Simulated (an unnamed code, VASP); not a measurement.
Zr: VASP beside the unnamed code

Contents of INCAR:

```
PREC = Accurate
ENCUT = 520
EDIFF = 1E-6
ISMEAR = 0
SIGMA = 0.15
LREAL = F
LASPH = T
NELM = 100
ALGO = Fast
ISIF = 2
LWAVE = F
LCHARG = F
GGA = PE
NBANDS = 19
```

KPOINTS

```
regular mesh
0
Gamma
  18 18 10
```

Contents of POSCAR:

```
Zr
1.0
    3.2319982225      0.0000000000      0.0000000000
   -1.6159991112      2.7989925657      0.0000000000
    0.0000000000      0.0000000000      5.1470000000
Zr
2
Direct
    0.3065379781      0.6130759563      0.1917136196
    0.6666666667      0.3333333333      0.7500000000
```

Input for the unnamed code:

```yaml
crystal:
  lattice:
    - [3.2319982225, 0.0, 0.0]
    - [-1.6159991112, 2.7989925657, 0.0]
    - [0.0, 0.0, 5.147]
  atoms:
    - { symbol: Zr, position: [0.3065379781, 0.6130759563, 0.1917136196] }
    - { symbol: Zr, position: [0.6666666667, 0.3333333333, 0.75] }
basis:
  ecutwfc: 420
kpoints:
  mp_grid: { grid: [18, 18, 10] }
hamiltonian:
  xc: pbe
scf:
  occupations: { method: gaussian, width: 0.15 }
output:
  forces: true
  stress: true
  eigenvalues: true
  write_density: true
  write_potential: true
  elf: true
  volumetric_format: npy
```

Alike in both runs: task single point; functional PBE; k mesh 18 × 18 × 10; occupations gaussian, width 0.15 eV; no spin polarisation.

|  | VASP | unnamed code |
| --- | --- | --- |
| version | VASP 6.6.1 | unnamed code |
| potentials or method | VASP PAW PBE potentials, release 64 (Zr_sv) | scalar-relativistic, plane waves, PAW |
| plane-wave cutoff (eV) | 520 | 420 |
| valence electrons in the cell | 24 | 24 |

The unnamed code gave:

- gap on the k mesh at the Fermi level (eV): none
- pressure (GPa): 3.6
- traceless stress, the component that is largest in VASP (GPa): -2.49
- rms of the force components (eV/Å): 1.010

**Question.** Which values does VASP return?

**Answer.** gap on the k mesh at the Fermi level (eV): none; pressure (GPa): 3.7; traceless stress, the component that is largest in VASP (GPa): -2.50; rms of the force components (eV/Å): 1.011.

Atom by atom the forces differ by 0.002 eV/Å (rms over components). A gap of «none» marks a metal or a gap that the smearing closes.

Cost of the runs:

- unnamed code: 37 s of wall time on 1 thread of an Arm Neoverse V1, started by `dft run input.yaml --threads 1 --pin off --max-ram 2560MiB --backend cpu --events-out ev --progress --plain --runs-dir out`.

Each time is that of a single run on a host shared with other jobs, which can slow it. A time includes anything else that the run computed. The unnamed code was a development build. These times show the scale of the cost.
